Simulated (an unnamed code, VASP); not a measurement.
**Two plane-wave programs on CoO**

```
CELL_PARAMETERS angstrom
1.60222 0.92504 2.56647
-1.60222 0.92504 2.56647
0.00000 -1.85008 2.56647
ATOMIC_POSITIONS crystal
Co 0.99898 0.99898 0.99898
O 0.75102 0.75102 0.75102
```

Alike in both runs: functional PBEsol-based screened hybrid with a share of 0.25 of exact exchange and HFSCREEN = 0.207; k mesh 5 × 5 × 5; occupations fermi-dirac, width 0.05 eV; collinear spin.

|  | VASP | unnamed code |
| --- | --- | --- |
| version | VASP 6.6.1 | unnamed code |
| potentials or method | VASP PAW PBE potentials, release 64 (Co, O) | unnamed-code PAW |
| plane-wave cutoff (eV) | 520 | 420 |
| valence electrons in the cell | 15 | 23 |
| task | single point | band structure |

|  | VASP | unnamed code | unnamed code less VASP |
| --- | --- | --- | --- |
| gap on the k mesh at the Fermi level (eV) | 1.63 | 1.56 | -0.063 |
| least direct gap on the mesh (eV) | 1.63 | 1.56 | -0.063 |
| pressure (GPa) | 4.0 | 3.8 | -0.21 |
| traceless stress, the component that is largest in VASP (GPa) | 4.90 | 4.86 | -0.038 |
| rms of the force components (eV/Å) | 0.235 | 0.232 | -0.0032 |
| net moment per atom (μB) | 1.50 | 1.50 | -0.001 |
| size of the moment on the site where the two differ most (μB) | 2.66 | 2.46 | -0.199 |

VASP's potentials were made for PBE, not for PBEsol-based screened hybrid. Site moments also hang on the region over which each program counts them. Atom by atom the forces differ by 0.003 eV/Å (rms over components). With one functional, cell and mesh, what is left measures potentials, basis and numerics. VASP's potentials hold 15 valence electrons a cell and the unnamed code's 23, so a difference there can come from the potentials and not from the codes.

The k mesh is coarse, so the values compare programs but aren't converged. Noted on the unnamed code's run: the magnetic or orbital state may not be the lowest.

How long it took:

|  | VASP | unnamed code |
| --- | --- | --- |
| wall time | not given | 71 s |
| run on | 1 core | 2 threads |
| processor | Intel Xeon 8259CL | AMD EPYC 7R13 (Zen 3) |
| GPUs | none | 1 NVIDIA H100 GPU |
| launch command | `mpirun -np 1 vasp_std > vasp.out` | not recorded |

Each run was timed once on a shared host, so it is rough. A time includes anything else that the run computed. The unnamed code was a development build.
